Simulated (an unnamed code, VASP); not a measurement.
**Cs in VASP and in the unnamed code**

INCAR

```
SYSTEM = Cs
  ALGO = Normal
  EDIFF = 1E-7
  ENCUT = 520
  GGA = PE
  ISIF = 2
  ISMEAR = -1
  LASPH = .TRUE.
  LCHARG = .FALSE.
  LREAL = .FALSE.
  LWAVE = .FALSE.
  NBANDS = 16
  NELM = 60
  PREC = Accurate
  SIGMA = 0.1
```

The input KPOINTS:

```
k-points
0
G
  8 8 4
  0 0 0
```

The input POSCAR:

```
Cs
1.0
    5.4808881778      0.0000000000      0.0000000000
   -2.7404440889      4.7465883973      0.0000000000
    0.0000000000      0.0000000000      8.9819958619
Cs
2
Direct
    0.3333333333      0.6666666667      0.2500000000
    0.6666666667      0.3333333333      0.7500000000
```

Input for the unnamed code:

```yaml
crystal:
  lattice:
    - [5.4808881778, 0.0, 0.0]
    - [-2.7404440889, 4.7465883973, 0.0]
    - [0.0, 0.0, 8.9819958619]
  atoms:
    - { symbol: Cs, position: [0.3333333333, 0.6666666667, 0.25] }
    - { symbol: Cs, position: [0.6666666667, 0.3333333333, 0.75] }
hamiltonian:
  xc: pbe
  pseudopotentials:
    kind: paw
    paw:
      Cs: "pseudopotentials/Cs.paw"
basis:
  ecutwfc: 420
  fft_grid_basis: typed
kpoints:
  mp_grid: { grid: [8, 8, 4], shift: [0, 0, 0] }
magnetization:
  spin_polarized: false
scf:
  occupations: { method: fermi_dirac, width: 0.1 }
  lower_state_search: "off"
output:
  stress: true
```

Alike in both runs: task single point; functional PBE; k mesh 8 × 8 × 4; occupations fermi-dirac, width 0.1 eV; no spin polarisation.

|  | VASP | unnamed code |
| --- | --- | --- |
| version | VASP 6.6.1 | unnamed code |
| potentials or method | VASP PAW PBE potentials, release 64 (Cs_sv) | plane waves (420 eV) with PAW, scalar-relativistic |
| plane-wave cutoff (eV) | 520 | 420 |
| valence electrons in the cell | 18 | 18 |

|  | VASP | unnamed code | unnamed code less VASP |
| --- | --- | --- | --- |
| pressure (GPa) | 0.0 | 0.0 | +0.01 |

With one functional, cell and mesh, what is left measures potentials, basis and numerics.

Spin-orbit coupling is off throughout.
